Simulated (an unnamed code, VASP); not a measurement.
Pt in VASP and in the unnamed code

```xyz
1
Lattice="-1.4298 1.4298 1.8587 1.4298 -1.4298 1.8587 1.4298 1.4298 -1.8587" Properties=species:S:1:pos:R:3 pbc="T T T"
Pt    0.0000    0.0000    0.0000
```

Alike in both runs: task single point; functional PBEsol; k mesh 30 × 30 × 30; occupations gaussian, width 0.15 eV; no spin polarisation.

|  | VASP | unnamed code |
| --- | --- | --- |
| version | VASP 6.6.1 | unnamed code |
| potentials or method | VASP PAW PBE potentials, release 64 (Pt) | scalar-relativistic, plane waves, PAW |
| plane-wave cutoff (eV) | 520 | 420 |
| valence electrons in the cell | 10 | 18 |

The unnamed code gave:

```
gap on the k mesh at the Fermi level (eV)                     : none
pressure (GPa)                                                : -2.3
traceless stress, the component that is largest in VASP (GPa) : 3.80
```

Question: What did VASP give for the same quantities?

Answer: gap on the k mesh at the Fermi level (eV): none; pressure (GPa): -2.7; traceless stress, the component that is largest in VASP (GPa): 3.80.

VASP's potentials were made for PBE, not for PBEsol. A gap of «none» marks a metal or a gap that the smearing closes. VASP's potentials hold 10 valence electrons a cell and the unnamed code's 18, so a difference there can come from the potentials and not from the codes.

Neither program's run includes spin-orbit coupling.

Cost of the runs:

- unnamed code: 30 s of wall time on 1 thread of an Arm Neoverse V1, started by `dft run input.yaml --threads 1 --pin off --max-ram 2560MiB --backend cpu --events-out ev --progress --plain --runs-dir out`.

Each run was timed once on a host shared with other jobs, which can slow it. A run may also have computed things that aren't shown. The unnamed code was a development build. These times show the scale of the cost.
